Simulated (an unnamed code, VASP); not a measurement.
Hf3Ta2F: VASP beside the unnamed code

```xyz
6
Lattice="2.6868 1.5512 4.1109 -2.6868 1.5512 4.1109 0.0000 -3.1024 4.1109" Properties=species:S:1:pos:R:3 pbc="T T T"
Hf   -1.3434    0.7756    2.0555
Hf    1.3434    0.7756    2.0555
Hf    0.0000   -1.5512    2.0555
Ta    0.0000    0.0000    7.7355
Ta    0.0000    0.0000    4.5973
F     0.0000    0.0000    0.0000
```

Change from the starting cell: species swapped into the Tb2FeCo3 type (R-3m, No. 166).

Alike in both runs: task single point; functional PBE; k mesh 6 × 6 × 6; occupations gaussian, width 0.1 eV; no spin polarisation.

|  | VASP | unnamed code |
| --- | --- | --- |
| version | VASP 6.6.1 | unnamed code |
| potentials or method | VASP PAW PBE potentials, release 64 (Hf_pv, Ta_pv, F) | scalar-relativistic, plane waves, PAW |
| plane-wave cutoff (eV) | 520 | 420 |
| valence electrons in the cell | 59 | 111 |

VASP gave:

```
gap on the k mesh at the Fermi level (eV)                     : none
pressure (GPa)                                                : 15.1
traceless stress, the component that is largest in VASP (GPa) : -13.56
rms of the force components (eV/Å)                            : 0.296
```

**Question.** Which values does the unnamed code return?

**Answer.** gap on the k mesh at the Fermi level (eV): none; pressure (GPa): 15.7; traceless stress, the component that is largest in VASP (GPa): -13.56; rms of the force components (eV/Å): 0.296.

Atom by atom the forces differ by 0.000 eV/Å (rms over components). A gap of «none» marks a metal or a gap that the smearing closes. The functional is the same, so the differences come from potentials, cutoffs and numerics. VASP's potentials hold 59 valence electrons a cell and the unnamed code's 111, so a difference there can come from the potentials and not from the codes.

Spin-orbit coupling is off throughout.

Run times:

- unnamed code: 14 s of wall time on 1 thread of an Arm Neoverse V1, started by `dft run input.yaml --threads 1 --pin off --max-ram 2560MiB --backend cpu --events-out ev --progress --plain --runs-dir out`.

Each time is that of a single run on a host shared with other jobs, which can slow it. A run may also have computed things that aren't shown. The unnamed code was a development build. These times show the scale of the cost.
